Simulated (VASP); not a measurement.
# AlGaAs2 (R3m) in VASP: settings compared, part 3 of 3

VASP 6.6.1. Earlier steps stand in the parts before.

### 5 Relaxation of cell and atoms, r2SCAN

This run uses another cell than the first one, of 23.60 Å³/atom.

The input, POSCAR:

```
AlGaAs2
1.0
    2.0292078568      1.1715637023      6.6171316505
   -2.0292078568      1.1715637023      6.6171316505
    0.0000000000     -2.3431274047      6.6171316505
Al Ga As
1 1 2
Direct
    0.9997140198      0.9997140198      0.9997140198
    0.5001120840      0.5001120840      0.5001120840
    0.1246794661      0.1246794661      0.1246794661
    0.6254954301      0.6254954301      0.6254954301
```

The input, INCAR.step1:

```
SYSTEM = AlGaAs2
PREC = Accurate ; ENCUT = 600
ISMEAR = -1 ; SIGMA = 0.02
LREAL = .FALSE. ; LASPH = .TRUE.
NELM = 60 ; GGA = PE
ALGO = Normal ; EDIFF = 1E-4
LWAVE = .TRUE. ; LCHARG = .FALSE.
```

The input, INCAR.step2:

```
SYSTEM = AlGaAs2
PREC = Accurate ; ENCUT = 600
EDIFF = 1E-7 ; ISMEAR = -1
SIGMA = 0.02 ; LREAL = .FALSE.
LASPH = .TRUE. ; NELM = 60
ALGO = Normal ; ISIF = 3
LWAVE = .FALSE. ; LCHARG = .FALSE.
METAGGA = R2SCAN ; LMIXTAU = .TRUE.
IBRION = 2 ; NSW = 80
EDIFFG = -0.005 ; ISTART = 1
```

The input, KPOINTS:

```
regular mesh
0
G
  6 6 6
  0 0 0
```

Potentials or basis: VASP PAW PBE potentials, release 64 (Al, Ga_d, As).

The run is started by

```console
> cat potpaw_PBE.64/Al/POTCAR potpaw_PBE.64/Ga_d/POTCAR potpaw_PBE.64/As/POTCAR > POTCAR
> cp INCAR.step1 INCAR
> mpirun -np 1 vasp_std > vasp.out
> cp INCAR.step2 INCAR
> mpirun -np 1 vasp_std > vasp.out
```

OUTCAR:

```text
SYSTEM = AlGaAs2
   PREC = Accurate
   ENCUT = 600
   EDIFF = 1E-7
   ISMEAR = -1
   LREAL = .FALSE.
   LASPH = .TRUE.
   NELM = 60
   ISIF = 3
   METAGGA = R2SCAN
   IBRION = 2
   NSW = 80
   EDIFFG = -0.005
   ISTART = 1

 ion  position               nearest neighbor table
   1  1.000  1.000  1.000-   4 2.48   4 2.48   4 2.48   3 2.48
   2  0.500  0.500  0.500-   3 2.49   3 2.49   3 2.49   4 2.49
   3  0.125  0.125  0.125-   1 2.48   2 2.49   2 2.49   2 2.49
   4  0.625  0.625  0.625-   1 2.48   1 2.48   1 2.48   2 2.49

  LATTYP: Found a trigonal (rhomboedric) cell.
 ALAT       =     7.0197348465
 COS(alpha) =     0.8328749116

  Lattice vectors:

 A1 = (   2.0292078568,   1.1715637023,   6.6171316505)
 A2 = (  -2.0292078568,   1.1715637023,   6.6171316505)
 A3 = (   0.0000000000,  -2.3431274047,   6.6171316505)

Analysis of symmetry for initial positions (statically):
=====================================================================
 Subroutine PRICEL returns:
 Original cell was already a primitive cell.

 Routine SETGRP: Setting up the symmetry group for a
 trigonal (rhombohedral) supercell.

 Subroutine GETGRP returns: Found  6 space group operations
 (whereof  6 operations were pure point group operations)
[... 171 lines left out ...]

  FORCE on cell =-STRESS in cart. coord.  units (eV):
  Direction    XX          YY          ZZ          XY          YZ          ZX
  --------------------------------------------------------------------------------------
  -------------------------------------------------------------------------------------
  Total       -1.3586687     -1.3586687     -1.3475840     -0.0000000      0.0000000      0.0000000
  in kB      -23.0627277    -23.0627277    -22.8745716     -0.0000000      0.0000000      0.0000000
  external PRESSURE =     -23.0000090 kB  Pullay stress =       0.0000000 kB
[... 25 lines left out ...]
--------------------------------------- Ionic step        2  -------------------------------------------

 number of electron      25.9999996 magnetization

 E-fermi :   4.1360     XC(G=0):  -9.8844

 val. band max:        3.7503995684   @ k =   0.0000   0.0000   0.0000
 cond. band min:       5.1731530320   @ k =   0.0000   0.0000   0.0000
 fundamental gap:      1.4227534635
 Fermi energy:         4.1360358754

 k-point     1 :       0.0000    0.0000    0.0000
  band No.  band energies     occupation
      1     -11.3276      2.00000
      2     -11.2703      2.00000
      3     -11.2703      2.00000
      4     -11.1937      2.00000
      5     -11.1937      2.00000
      6      -9.0831      2.00000
[... 622 lines left out ...]
--------------------------------------- Ionic step        6  -------------------------------------------

 number of electron      25.9999997 magnetization

 Free energy of the ion-electron system (eV)
  ---------------------------------------------------
  ext. energy  EPLUGINS =         0.00000000
  ---------------------------------------------------
  free energy    TOTEN  =       -49.72795316 eV

  energy without entropy =      -49.72795316  energy(sigma->0) =      -49.72795316

 E-fermi :   4.0267     XC(G=0):  -9.8120

 val. band max:        3.6026964698   @ k =   0.0000   0.0000   0.0000
 cond. band min:       4.9244750825   @ k =   0.0000   0.0000   0.0000
 fundamental gap:      1.3217786128
 Fermi energy:         4.0266914883

 k-point     1 :       0.0000    0.0000    0.0000
  band No.  band energies     occupation
      1     -11.4519      2.00000
      2     -11.3979      2.00000
      3     -11.3979      2.00000
      4     -11.3247      2.00000
      5     -11.3247      2.00000
      6      -9.1222      2.00000
[... 502 lines left out ...]
  FREE ENERGIE OF THE ION-ELECTRON SYSTEM (eV)
  ---------------------------------------------------
  free  energy   TOTEN  =       -49.7279531564 eV

  energy  without entropy=      -49.7279531564  energy(sigma->0) =      -49.72795316

 reached required accuracy - stopping structural energy minimisation
```

Wall time 30 min (1 thread of AMD EPYC 9R45 (Zen 5), shared host); peak memory 0.51 GiB.

What came out:

- Free energy: -49.7280 eV
- Relaxed volume: 22.83 Å³/atom
- Relaxed cell: a = 6.944 Å, b = 6.944 Å, c = 6.944 Å, α = 33.60°, β = 33.60°, γ = 33.60°
- Space group after relaxing (to 0.1 Å): R3m (No. 160)
- Energy gained by relaxing: 5.8 meV/atom
- Ionic steps: 6
- Pressure after relaxing: 0.0 GPa
- Largest force after relaxing: 0.005 eV/Å
- Band gap on the k mesh: 1.32 eV

Forces in eV/Å, atoms in the order of the input:
```
Al   0.000  0.000  0.003
Ga   0.000  0.000 -0.001
As   0.000  0.000  0.003
As   0.000  0.000 -0.005
```

The path:
```
step  energy change (eV)  largest force (eV/Å)  pressure (GPa)  volume (Å³)
   1              0.0000                0.0362           -2.30        94.39
   2             -0.0178                0.0251            1.26        89.84
   3             -0.0233                0.0280            0.03        91.27
   4             -0.0233                0.0280           -0.02        91.33
   5             -0.0233                0.0114           -0.02        91.33
   6             -0.0233                0.0046           -0.02        91.33
```

Final structure:
```cif
data_structure
_symmetry_space_group_name_H-M 'P 1'
_symmetry_Int_Tables_number 1
_cell_length_a 6.9436
_cell_length_b 6.9436
_cell_length_c 6.9436
_cell_angle_alpha 33.602
_cell_angle_beta 33.602
_cell_angle_gamma 33.602
_cell_volume 91.33
loop_
_atom_site_label
_atom_site_type_symbol
_atom_site_fract_x
_atom_site_fract_y
_atom_site_fract_z
_atom_site_occupancy
Al1 Al 0.99967 0.99967 0.99967 1
Ga1 Ga 0.50015 0.50015 0.50015 1
As1 As 0.12483 0.12483 0.12483 1
As2 As 0.62535 0.62535 0.62535 1
```

Levels at points of the mesh, in eV from the valence-band top:
| k point | band 11 | band 12 | band 13 | band 14 | band 15 | band 16 |
| --- | --- | --- | --- | --- | --- | --- |
| (0.00, 0.00, 0.00) | -0.01 | 0.00 | 0.00 | 1.32 | 2.44 | 4.35 |
| (0.50, 0.00, 0.00) | -2.92 | -1.93 | -1.83 | 2.64 | 2.82 | 5.28 |
| (0.50, 0.50, 0.00) | -2.48 | -1.02 | -1.01 | 1.64 | 1.81 | 2.60 |
| (0.50, 0.50, 0.50) | -0.77 | -0.45 | -0.45 | 2.01 | 2.83 | 5.04 |

Caveat: the PAW data sets were made with another functional, which shifts forces and pressure a little.

### 6 Overview

| task | level | cell | cutoff (eV) | gap on the mesh (eV) | pressure (GPa) | relaxed volume (Å³/atom) | largest force (eV/Å) |
| --- | --- | --- | --- | --- | --- | --- | --- |
| single point | PBEsol | a = 6.935 Å, angles 33.6°, 4 atoms, atomic positions A | 520 | 0.82 | 0.2 | - | 0.01 |
| single point | r2SCAN | a = 6.944 Å, angles 33.6°, 4 atoms, atomic positions B | 520 | 1.32 | 0.0 | - | 0.01 |
| relaxation of cell and atoms | PBEsol | relaxed from a = 7.020 Å, angles 33.6°, 4 atoms, atomic positions C | 600 | 0.81 | 0.0 | 22.83 | - |
| relaxation of cell and atoms | r2SCAN | relaxed from a = 7.020 Å, angles 33.6°, 4 atoms, atomic positions C | 600 | 1.32 | 0.0 | 22.83 | - |

Alike in all rows: potentials or basis VASP PAW PBE potentials, release 64 (Al, Ga_d, As); no spin polarisation; k mesh 6 × 6 × 6; smearing fermi-dirac 0.02 eV.

Caveats: the PAW data sets were made with another functional, which shifts forces and pressure a little.

Total energies depend on the potentials used, so only differences within one code and one set of settings carry meaning.
